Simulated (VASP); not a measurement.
# Al3InSb4 (I-42m) in VASP: notebook, part 2 of 2

VASP 6.6.1.

### Step 4. Single point, r2SCAN

Contents of POSCAR:

```
Al3InSb4
1.0
   -3.1340195944      3.1340195944      6.2622865926
    3.1340195944     -3.1340195944      6.2622865926
    3.1340195944      3.1340195944     -6.2622865926
Al Sb In
3 4 1
Direct
    0.7500000000      0.2500000000      0.5000000000
    0.5000000000      0.5000000000      0.0000000000
    0.2500000000      0.7500000000      0.5000000000
    0.1313277124      0.6102334572      0.0000000000
    0.8686722876      0.8686722876      0.4789057449
    0.6102334572      0.1313277124      0.0000000000
    0.3897665428      0.3897665428      0.5210942551
    0.0000000000      0.0000000000      0.0000000000
```

Contents of INCAR.step1:

```
PREC = Accurate
ENCUT = 550
ISMEAR = -1
SIGMA = 0.02
LREAL = False
LASPH = True
NELM = 120
NBANDS = 31
GGA = PE
ALGO = Normal
EDIFF = 1E-5
LWAVE = True
LCHARG = False
GGA_COMPAT = False
```

Contents of INCAR.step2:

```
PREC = Accurate
ENCUT = 550
EDIFF = 1E-6
ISMEAR = -1
SIGMA = 0.02
LREAL = False
LASPH = True
NELM = 120
ALGO = Normal
ISIF = 2
LWAVE = False
LCHARG = True
METAGGA = R2SCAN
LMIXTAU = True
LELF = True
LVHAR = True
NBANDS = 31
ISTART = 1
GGA_COMPAT = False
```

Contents of KPOINTS:

```
Automatic mesh
0
Gamma
  6 6 6
```

Potentials or basis: VASP PAW PBE potentials, release 64 (Al, Sb, In_d).

On the command line:

```
> cat potpaw_PBE.64/Al/POTCAR potpaw_PBE.64/Sb/POTCAR potpaw_PBE.64/In_d/POTCAR > POTCAR
> cp INCAR.step1 INCAR
> mpirun -np 1 vasp_std > vasp.out
> cp INCAR.step2 INCAR
> mpirun -np 1 vasp_std > vasp.out
```

OUTCAR:

```text
PREC = Accurate
   ENCUT = 550
   EDIFF = 1E-6
   ISMEAR = -1
   LREAL = False
   LASPH = True
   NELM = 120
   ISIF = 2
   METAGGA = R2SCAN
   ISTART = 1

 ion  position               nearest neighbor table
   1  0.750  0.250  0.500-   7 2.68   4 2.68   6 2.68   5 2.68
   2  0.500  0.500  0.000-   5 2.67   4 2.67   6 2.67   7 2.67
   3  0.250  0.750  0.500-   7 2.68   6 2.68   4 2.68   5 2.68
   4  0.131  0.610  0.000-   2 2.67   1 2.68   3 2.68   8 2.82
   5  0.869  0.869  0.479-   2 2.67   1 2.68   3 2.68   8 2.82
   6  0.610  0.131  0.000-   2 2.67   3 2.68   1 2.68   8 2.82
   7  0.390  0.390  0.521-   2 2.67   1 2.68   3 2.68   8 2.82
   8  0.000  0.000  0.000-   5 2.82   7 2.82   6 2.82   4 2.82

  LATTYP: Found a body centered tetragonal cell.
 ALAT       =     6.2680391888
 C/A-ratio  =     1.9981644671

  Lattice vectors:

 A1 = (  -3.1340195944,   3.1340195944,   6.2622865926)
 A2 = (   3.1340195944,  -3.1340195944,   6.2622865926)
 A3 = (   3.1340195944,   3.1340195944,  -6.2622865926)

Analysis of symmetry for initial positions (statically):
[... 189 lines left out ...]
 Fermi energy:         4.9298549312

 k-point     1 :       0.0000    0.0000    0.0000
  band No.  band energies     occupation
      1     -10.3242      2.00000
      2     -10.3210      2.00000
      3     -10.3210      2.00000
      4     -10.2315      2.00000
      5     -10.2283      2.00000
      6      -6.4933      2.00000
[... 805 lines left out ...]
     30       8.4879      0.00000
     31       9.2078      0.00000

 [... further k-points ...]

------------------------ aborting loop because EDIFF is reached ----------------------------------------

  FORCE on cell =-STRESS in cart. coord.  units (eV):
  Direction    XX          YY          ZZ          XY          YZ          ZX
  --------------------------------------------------------------------------------------
  -------------------------------------------------------------------------------------
  Total        0.1801517      0.1801517      0.1811062      0.0000000     -0.0000000      0.0000000
  in kB        1.1731473      1.1731473      1.1793633      0.0000000     -0.0000000      0.0000000
  external PRESSURE =       1.1752193 kB  Pullay stress =       0.0000000 kB

 VOLUME and BASIS-vectors are now :
 -----------------------------------------------------------------------------
  energy-cutoff  :      550.00
  volume of cell :      246.03
      direct lattice vectors                 reciprocal lattice vectors
    -3.134019594  3.134019594  6.262286593     0.000000000  0.159539526  0.079843040
     3.134019594 -3.134019594  6.262286593     0.159539526  0.000000000  0.079843040
     3.134019594  3.134019594 -6.262286593     0.159539526  0.159539526  0.000000000

 POSITION                                       TOTAL-FORCE (eV/Angst)
 -----------------------------------------------------------------------------------
     -0.00000      3.13402      3.13114         0.000000     -0.000000      0.000000
      0.00000      0.00000      6.26229         0.000000     -0.000000      0.000000
      3.13402     -0.00000      3.13114         0.000000     -0.000000      0.000000
      1.50090     -1.50090      4.64387         0.005667     -0.005667      0.003822
      1.50090      1.50090      7.88070         0.005667      0.005667     -0.003822
     -1.50090      1.50090      4.64387        -0.005667      0.005667      0.003822
      1.63312      1.63312      1.61842        -0.005667     -0.005667     -0.003822
      0.00000      0.00000      0.00000         0.000000     -0.000000      0.000000
 -----------------------------------------------------------------------------------
    total drift:                                0.000001      0.000001      0.000001

  FREE ENERGIE OF THE ION-ELECTRON SYSTEM (eV)
  ---------------------------------------------------
  free  energy   TOTEN  =      -147.5904205578 eV

  energy  without entropy=     -147.5904205578  energy(sigma->0) =     -147.59042056
```

OUTCAR.step1:

```text
PREC = Accurate
   ENCUT = 550
   ISMEAR = -1
   LREAL = False
   LASPH = True
   NELM = 120
[... 1059 lines left out ...]
     -1.50090      1.50090      4.64387         0.015260     -0.015260     -0.019513
      1.63312      1.63312      1.61842         0.015260      0.015260      0.019513
      0.00000      0.00000      0.00000        -0.000000      0.000000      0.000000
 -----------------------------------------------------------------------------------
    total drift:                                0.000000      0.000000      0.000000

  FREE ENERGIE OF THE ION-ELECTRON SYSTEM (eV)
  ---------------------------------------------------
  free  energy   TOTEN  =       -31.5379908952 eV

  energy  without entropy=      -31.5379908951  energy(sigma->0) =      -31.53799090
```

OSZICAR.step1:

```text
N       E                     dE             d eps       ncg     rms          rms(c)
DAV:   1     0.250687202909E+03    0.25069E+03   -0.15616E+04  1860   0.118E+03
DAV:   2    -0.732976383863E+01   -0.25802E+03   -0.24638E+03  2071   0.256E+02
DAV:   3    -0.310846520494E+02   -0.23755E+02   -0.23409E+02  2387   0.851E+01
DAV:   4    -0.318728959117E+02   -0.78824E+00   -0.78721E+00  2276   0.175E+01
DAV:   5    -0.319107905210E+02   -0.37895E-01   -0.37892E-01  2771   0.382E+00    0.709E+00
DAV:   6    -0.316033407627E+02    0.30745E+00   -0.43078E-01  2671   0.559E+00    0.446E+00
DAV:   7    -0.315352008614E+02    0.68140E-01   -0.37765E-01  2348   0.313E+00    0.843E-01
DAV:   8    -0.315353818755E+02   -0.18101E-03   -0.36876E-02  2330   0.151E+00    0.656E-01
DAV:   9    -0.315375033680E+02   -0.21215E-02   -0.47469E-03  2358   0.390E-01    0.144E-01
DAV:  10    -0.315378291845E+02   -0.32582E-03   -0.35619E-04  2435   0.136E-01    0.840E-02
DAV:  11    -0.315379817222E+02   -0.15254E-03   -0.20819E-04  2119   0.797E-02    0.438E-02
DAV:  12    -0.315379908952E+02   -0.91730E-05   -0.74349E-06  1711   0.141E-02
   1 F= -.31537991E+02 E0= -.31537991E+02  d E =-.282611E-10
```

It took 40 min on 1 thread of Oxide Virtual Turin-like, shared host; peak memory 0.66 GiB.

What came out:

| Quantity | Value |
| --- | --- |
| Free energy | -147.5904 eV |
| Pressure | 0.1 GPa |
| Largest force | 0.009 eV/Å |
| Band gap on the k mesh | 1.30 eV (least direct gap 1.49 eV) |

Forces on the atoms (eV/Å):
```
Al   0.000  0.000  0.000
Al   0.000  0.000  0.000
Al   0.000  0.000  0.000
Sb   0.006 -0.006  0.004
Sb   0.006  0.006 -0.004
Sb  -0.006  0.006  0.004
Sb  -0.006 -0.006 -0.004
In   0.000  0.000  0.000
```

Caveat: the PAW data sets were made with another functional, which shifts forces and pressure a little; spin-orbit coupling is left out, which moves the levels of the heavy elements. A k mesh can miss the band edges.

### Step 5. Summary

| level | cell | cutoff (eV) | gap on the mesh (eV) | pressure (GPa) | largest force (eV/Å) |
| --- | --- | --- | --- | --- | --- |
| PBE | a = 7.672 Å, angles 131.8, 131.8, 70.6°, 8 atoms, atomic positions A | 500 | 0.97 | 1.4 | 0.03 |
| PBE | a = 7.737 Å, angles 131.8, 131.8, 70.6°, 8 atoms, atomic positions B | 500 | 0.80 | 0.1 | 0.01 |
| r2SCAN | a = 7.672 Å, angles 131.8, 131.8, 70.6°, 8 atoms, atomic positions A | 550 | 1.30 | 0.1 | 0.01 |

Alike in all rows: task single point; potentials or basis VASP PAW PBE potentials, release 64 (Al, Sb, In_d); no spin polarisation; k mesh 6 × 6 × 6; smearing fermi-dirac 0.02 eV.

Caveats: spin-orbit coupling is left out, which moves the levels of the heavy elements; semilocal functionals underestimate gaps, and a narrow one can read as zero (at least some runs); the PAW data sets were made with another functional, which shifts forces and pressure a little (at least some runs).

Total energies depend on the potentials used, so only differences within one code and one set of settings carry meaning.
